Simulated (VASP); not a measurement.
RuS, 2 atoms in the cell. The typed cell holds 2 atoms: a = 3.647 Å, b = 3.667 Å, c = 3.636 Å, α = 59.92°, β = 60.51°, γ = 59.98°.  This cell differs from its parent crystal: atoms moved at random and the cell strained at random.

* Program: VASP 6.6.1
* Task: single point
* Functional: PBE
* Potentials or basis: VASP PAW PBE potentials, release 64 (Ru_pv, S)
* Cutoff: 520 eV
* k mesh: 10 × 10 × 10
* Occupations: gaussian, width 0.05 eV
* Spin: no spin polarisation
* Dipole correction: no
* Further INCAR settings: ALGO = Normal; EDIFF = 1e-06; NBANDS = 17

Potentials or basis: VASP PAW PBE potentials, release 64 (Ru_pv, S).

Run with:

```console
$ cat potpaw_PBE.64/Ru_pv/POTCAR potpaw_PBE.64/S/POTCAR > POTCAR
$ mpirun -np 1 vasp_std > vasp.out
```

Hardware: 1 thread of AMD EPYC 7R43 64-Core Processor (Zen 3) (shared host).

Q: Estimate the wall time of this run.

A: It took 7.3 min on 1 thread of AMD EPYC 7R43 64-Core Processor (Zen 3), on a shared host, peak memory 0.35 GiB. Counts: scf iterations 13, k points 504.
